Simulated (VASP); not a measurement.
# Bi2Se3 (R-3m) in VASP: notebook

Runs on Bi2Se3. Level: PBE+D3(BJ). Tasks: single point.

Everything below comes from runs of VASP 6.6.1. Logs are shortened: lines on timing, memory, paths and dates and some standing lists are left out, and cuts for length are marked.

## 1. The cell of the first run

The structure is trigonal, space group R-3m (No. 166). The conventional cell has a = 4.143 Å, b = 4.143 Å, c = 28.636 Å, α = 90.00°, β = 90.00°, γ = 120.00°. Bi (site symmetry 3m) has 6 Se at 2.86 to 3.07 Å within 3.8 Å. Se (site symmetry -3m) has 6 Bi at 3.07 Å and 12 Se at 4.14 to 4.22 Å within 4.3 Å. Se (site symmetry 3m) has 3 Bi at 2.86 Å and 3 Se at 3.52 Å within 3.8 Å.

## 2. Single point, PBE+D3(BJ)

File INCAR:

```
PREC = Accurate
ENCUT = 500
EDIFF = 1E-6
ISMEAR = 0
SIGMA = 0.01
LREAL = False
LASPH = True
NELM = 120
ALGO = Normal
ISIF = 2
LWAVE = False
LCHARG = True
GGA = PE
IVDW = 12
LELF = True
LVHAR = True
NBANDS = 32
GGA_COMPAT = False
```

File KPOINTS:

```
Automatic mesh
0
Gamma
  3 3 3
```

File POSCAR:

```
Bi2Se3
1.0
    2.0715000006      1.1959810813      9.5453333302
   -2.0715000006      1.1959810813      9.5453333302
    0.0000000000     -2.3919621676      9.5453333296
Bi Se
2 3
Direct
    0.4004473041      0.4004473041      0.4004473041
    0.5995526959      0.5995526959      0.5995526959
    0.0000000000      0.0000000000      0.0000000000
    0.2117390579      0.2117390579      0.2117390579
    0.7882609421      0.7882609421      0.7882609421
```

Potentials or basis: VASP PAW PBE potentials, release 64 (Bi_d, Se).

The run is started by

```console
$ cat potpaw_PBE.64/Bi_d/POTCAR potpaw_PBE.64/Se/POTCAR > POTCAR
$ mpirun -np 1 vasp_std > vasp.out
```

OUTCAR:

```text
PREC = Accurate
   ENCUT = 500
   EDIFF = 1E-6
   ISMEAR = 0
   LREAL = False
   LASPH = True
   NELM = 120
   ISIF = 2
   GGA = PE
   IVDW = 12
 IVDW          = 12

 ion  position               nearest neighbor table
   1  0.400  0.400  0.400-   5 2.86   5 2.86   5 2.86   3 3.07   3 3.07   3 3.07
   2  0.600  0.600  0.600-   4 2.86   4 2.86   4 2.86   3 3.07   3 3.07   3 3.07
   3  0.000  0.000  0.000-   2 3.07   1 3.07   2 3.07   2 3.07   1 3.07   1 3.07
   4  0.212  0.212  0.212-   2 2.86   2 2.86   2 2.86
   5  0.788  0.788  0.788-   1 2.86   1 2.86   1 2.86

  LATTYP: Found a trigonal (rhomboedric) cell.
 ALAT       =     9.8404710956
 COS(alpha) =     0.9113725832

  Lattice vectors:

 A1 = (   2.0715000006,   1.1959810813,   9.5453333302)
 A2 = (  -2.0715000006,   1.1959810813,   9.5453333302)
 A3 = (   0.0000000000,  -2.3919621676,   9.5453333296)

Analysis of symmetry for initial positions (statically):
=====================================================================
 Subroutine PRICEL returns:
 Original cell was already a primitive cell.

 Routine SETGRP: Setting up the symmetry group for a
 trigonal (rhombohedral) supercell.

 Subroutine GETGRP returns: Found 12 space group operations
 (whereof 12 operations were pure point group operations)
 out of a pool of 12 trial point group operations.

The static configuration has the point symmetry D_3d.

Analysis of symmetry for dynamics (positions and initial velocities):
=====================================================================
 Subroutine PRICEL returns:
 Original cell was already a primitive cell.

 Routine SETGRP: Setting up the symmetry group for a
 trigonal (rhombohedral) supercell.

 Subroutine GETGRP returns: Found 12 space group operations
 (whereof 12 operations were pure point group operations)
 out of a pool of 12 trial point group operations.

The dynamic configuration has the point symmetry D_3d.

 Subroutine INISYM returns: Found 12 space group operations
 (whereof 12 operations are pure point group operations),
 and found     1 'primitive' translations

----------------------------------------------------------------------------------------

                                     Primitive cell

  volume of cell :     141.8899

  direct lattice vectors                    reciprocal lattice vectors
     2.071500001  1.195981081  9.545333330     0.241370987  0.139355604  0.034921078
    -2.071500001  1.195981081  9.545333330    -0.241370987  0.139355604  0.034921078
     0.000000000 -2.391962168  9.545333330     0.000000000 -0.278711209  0.034921078

  length of vectors
     9.840471096  9.840471096  9.840471096     0.280890405  0.280890405  0.280890405

  position of ions in fractional coordinates (direct lattice)
     0.400447304  0.400447304  0.400447304
     0.599552696  0.599552696  0.599552696
     0.000000000  0.000000000  0.000000000
     0.211739058  0.211739058  0.211739058
     0.788260942  0.788260942  0.788260942

  ion indices of the primitive-cell ions
   primitive index   ion index
                 1           1
                 2           2
                 3           3
                 4           4
                 5           5

----------------------------------------------------------------------------------------

 KPOINTS: Automatic mesh

Automatic generation of k-mesh.
 Grid dimensions read from file:
 generate k-points for:    3    3    3

 Generating k-lattice:

  Cartesian coordinates                     Fractional coordinates (reciprocal lattice)
     0.080456996  0.046451868  0.011640359     0.333333333  0.000000000  0.000000000
    -0.080456996  0.046451868  0.011640359     0.000000000  0.333333333  0.000000000
     0.000000000 -0.092903736  0.011640359     0.000000000  0.000000000  0.333333333

  Length of vectors
     0.093630135  0.093630135  0.093630135

  Shift w.r.t. Gamma in fractional coordinates (k-lattice)
     0.000000000  0.000000000  0.000000000

 Subroutine IBZKPT returns following result:
 ===========================================

 Found      6 irreducible k-points:

 Following reciprocal coordinates:
            Coordinates               Weight
  0.000000  0.000000  0.000000      1.000000
  0.333333  0.000000  0.000000      6.000000
  0.333333  0.333333  0.000000      6.000000
 -0.333333  0.333333  0.000000      6.000000
  0.333333  0.333333  0.333333      2.000000
 -0.333333  0.333333  0.333333      6.000000
   k-points           NKPTS =      6   k-points in BZ     NKDIM =      6   number of bands    NBANDS=     32
   number of dos      NEDOS =    301   number of ions     NIONS =      5
   total plane-waves  NPLWV = 373248
   dimension x,y,z NGX =    72 NGY =   72 NGZ =   72
   dimension x,y,z NGXF=   144 NGYF=  144 NGZF=  144
   ions per type =               2   3
   NGX,Y,Z   is equivalent  to a cutoff of  12.16, 12.16, 12.16 a.u.
   NGXF,Y,Z  is equivalent  to a cutoff of  24.33, 24.33, 24.33 a.u.
 SYSTEM =  unknown system
   PREC   = accura    normal or accurate (medium, high low for compatibility)
   ISTART =      0    job   : 0-new  1-cont  2-samecut
   ICHARG =      2    charge: 1-file 2-atom 10-const
   ISPIN  =      1    spin polarized calculation?
   LNONCOLLINEAR =      F non collinear calculations
   LSORBIT =      F    spin-orbit coupling
   LASPH  =      T    aspherical Exc in radial PAW
   ENCUT  =  500.0 eV  36.75 Ry    6.06 a.u.  17.94 17.94 17.94*2*pi/ulx,y,z
   NELM   =    120;   NELMIN=  2; NELMDL= -5     # of ELM steps
   EDIFF  = 0.1E-05   stopping-criterion for ELM
   LREAL  =      F    real-space projection
   EDIFFG = 0.1E-04   stopping-criterion for IOM
   NSW    =      0    number of steps for IOM
   IBRION =     -1    ionic relax: 0-MD 1-quasi-New 2-CG
   NFREE  =      0    steps in history (QN), initial steepest desc. (CG)
   ISIF   =      2    stress and relaxation
   ISYM   =      2    0-nonsym 1-usesym 2-fastsym
   POTIM  = 0.5000    time-step for ionic-motion
   TEBEG  =    0.0;   TEEND  =   0.0 temperature during run
   PSTRESS=    0.0 pullay stress
   NELECT =      48.0000    total number of electrons
   NUPDOWN=      -1.0000    fix difference up-down
   EMIN   =  10.00;   EMAX   =-10.00  energy-range for DOS
   EFERMI =   0.00;   METHOD = LEGACY
   ISMEAR =     0;   SIGMA  =   0.01  broadening in eV -4-tet -1-fermi 0-gaus
   EFERMI_NEDOS =   21; number of points for ismear=-14 and -15
   IALGO  =     38    algorithm
   IMIX   =      4    mixing-type and parameters
     AMIX     =   0.40;   BMIX     =  1.00
     AMIX_MAG =   1.60;   BMIX_MAG =  1.00
  volume/ion in A,a.u.               =      28.38       191.50
  Fermi-wavevector in a.u.,A,eV,Ry     =   1.140700  2.155610 17.703848  1.301196
  Thomas-Fermi vector in A             =   2.277401
   LORBIT       =      0    0 simple, 1 ext, 2 COOP (PROOUT), +10 PAW based schemes
   GGA     = PE    functional components
   LHFCALC =     F    Hartree Fock is set to
   AEXX    =    0.0000 exact exchange contribution
   IVDW    =    12    specifies the selected vdW correction
   LEPSILON=     F    determine dielectric tensor
   LRPA    =     F    only Hartree local field effects (RPA)
 non-spin polarized calculation
 Gauss-broadening in eV      SIGMA  =   0.01
  energy-cutoff  :      500.00
  volume of cell :      141.89
 maximum number of plane-waves:      3607
   NGX = 35   NGY = 35   NGZ = 35

 number of electron      48.0000007 magnetization

 Free energy of the ion-electron system (eV)
  ---------------------------------------------------
  ext. energy  EPLUGINS =         0.00000000
  ---------------------------------------------------
  free energy    TOTEN  =       -20.13752771 eV

  energy without entropy =      -20.13752771  energy(sigma->0) =      -20.13752771

 E-fermi :   5.0087     XC(G=0):  -9.4989

 val. band max:        4.9578720697   @ k =   0.0000   0.0000   0.0000
 cond. band min:       5.1853114553   @ k =   0.0000   0.0000   0.0000
 fundamental gap:      0.2274393856
 Fermi energy:         5.0086690508

 k-point     1 :       0.0000    0.0000    0.0000
  band No.  band energies     occupation
      1     -18.1590      2.00000
      2     -18.1590      2.00000
      3     -18.1573      2.00000
      4     -18.1573      2.00000
      5     -18.1471      2.00000
      6     -18.1446      2.00000
[... 24 lines left out ...]
     31      10.8091      0.00000
     32      11.9523      0.00000

 k-point     2 :       0.3333    0.0000    0.0000
  band No.  band energies     occupation
      1     -18.1720      2.00000
      2     -18.1678      2.00000
      3     -18.1484      2.00000
      4     -18.1437      2.00000
      5     -18.1437      2.00000
      6     -18.1409      2.00000
[... 24 lines left out ...]
     31       9.4505      0.00000
     32      11.4348      0.00000

 k-point     3 :       0.3333    0.3333    0.0000
  band No.  band energies     occupation
      1     -18.1719      2.00000
      2     -18.1679      2.00000
      3     -18.1483      2.00000
      4     -18.1438      2.00000
      5     -18.1438      2.00000
      6     -18.1409      2.00000
[... 24 lines left out ...]
     31       9.1840      0.00000
     32      11.5992      0.00000

 k-point     4 :      -0.3333    0.3333    0.0000
  band No.  band energies     occupation
      1     -18.1613      2.00000
      2     -18.1613      2.00000
      3     -18.1568      2.00000
      4     -18.1470      2.00000
      5     -18.1390      2.00000
      6     -18.1387      2.00000
[... 24 lines left out ...]
     31      11.1859      0.00000
     32      11.9316      0.00000

 k-point     5 :       0.3333    0.3333    0.3333
  band No.  band energies     occupation
      1     -18.1590      2.00000
      2     -18.1590      2.00000
      3     -18.1573      2.00000
      4     -18.1573      2.00000
      5     -18.1470      2.00000
      6     -18.1447      2.00000
[... 24 lines left out ...]
     31      10.7763      0.00000
     32      11.6903      0.00000

 k-point     6 :      -0.3333    0.3333    0.3333
  band No.  band energies     occupation
      1     -18.1719      2.00000
      2     -18.1679      2.00000
      3     -18.1484      2.00000
      4     -18.1438      2.00000
      5     -18.1437      2.00000
      6     -18.1410      2.00000
[... 24 lines left out ...]
     31       9.5883      0.00000
     32      11.0615      0.00000

------------------------ aborting loop because EDIFF is reached ----------------------------------------

 Edisp (eV)   -2.00222

 E8    (eV) :    -0.9059

  FORCE on cell =-STRESS in cart. coord.  units (eV):
  Direction    XX          YY          ZZ          XY          YZ          ZX
  --------------------------------------------------------------------------------------
  -------------------------------------------------------------------------------------
  Total       0.40975     0.40975    -0.53464     0.00000     0.00000    -0.00000
  in kB       4.62673     4.62673    -6.03694     0.00000     0.00000    -0.00000
  external pressure =        1.07 kB  Pullay stress =        0.00 kB

 VOLUME and BASIS-vectors are now :
 -----------------------------------------------------------------------------
  energy-cutoff  :      500.00
  volume of cell :      141.89
      direct lattice vectors                 reciprocal lattice vectors
     2.071500001  1.195981081  9.545333330     0.241370987  0.139355604  0.034921078
    -2.071500001  1.195981081  9.545333330    -0.241370987  0.139355604  0.034921078
     0.000000000 -2.391962168  9.545333330     0.000000000 -0.278711209  0.034921078

 POSITION                                       TOTAL-FORCE (eV/Angst)
 -----------------------------------------------------------------------------------
      0.00000     -0.00000     11.46721         0.000000      0.000000     -0.009864
      0.00000     -0.00000     17.16879         0.000000     -0.000000      0.009864
      0.00000      0.00000      0.00000         0.000000     -0.000000      0.000000
      0.00000     -0.00000      6.06336         0.000000      0.000000     -0.013808
      0.00000     -0.00000     22.57264         0.000000     -0.000000      0.013808
 -----------------------------------------------------------------------------------
    total drift:                                0.000000      0.000000      0.000000

  FREE ENERGIE OF THE ION-ELECTRON SYSTEM (eV)
  ---------------------------------------------------
  free  energy   TOTEN  =       -22.1397462762 eV

  energy  without entropy=      -22.1397462762  energy(sigma->0) =      -22.13974628
```

It took 2.8 min on 1 thread of Intel Xeon (Emerald Rapids), shared host; peak memory 0.67 GiB.

Results:

| Property | Result |
| --- | --- |
| Free energy | -22.1397 eV |
| Pressure | 0.1 GPa |
| Largest force | 0.014 eV/Å |
| Band gap on the k mesh | 0.23 eV |
| Dispersion energy per atom | -0.400 eV |

Forces in eV/Å, atoms in the order of the input:
```
Bi   0.000  0.000 -0.010
Bi   0.000  0.000  0.010
Se   0.000  0.000  0.000
Se   0.000  0.000 -0.014
Se   0.000  0.000  0.014
```

Levels at points of the mesh, in eV from the valence-band top:
```csv
k point,band 21,band 22,band 23,band 24,band 25,band 26,band 27,band 28
"(0.00, 0.00, 0.00)",-1.83,-1.21,-1.21,0.00,0.23,1.39,1.39,2.14
```

Caveat: the k points lie up to 0.59 Å⁻¹ apart; three body term missing; spin-orbit coupling is left out, which moves the levels of the heavy elements. A k mesh can miss the band edges.

[end of part 1 of 2]
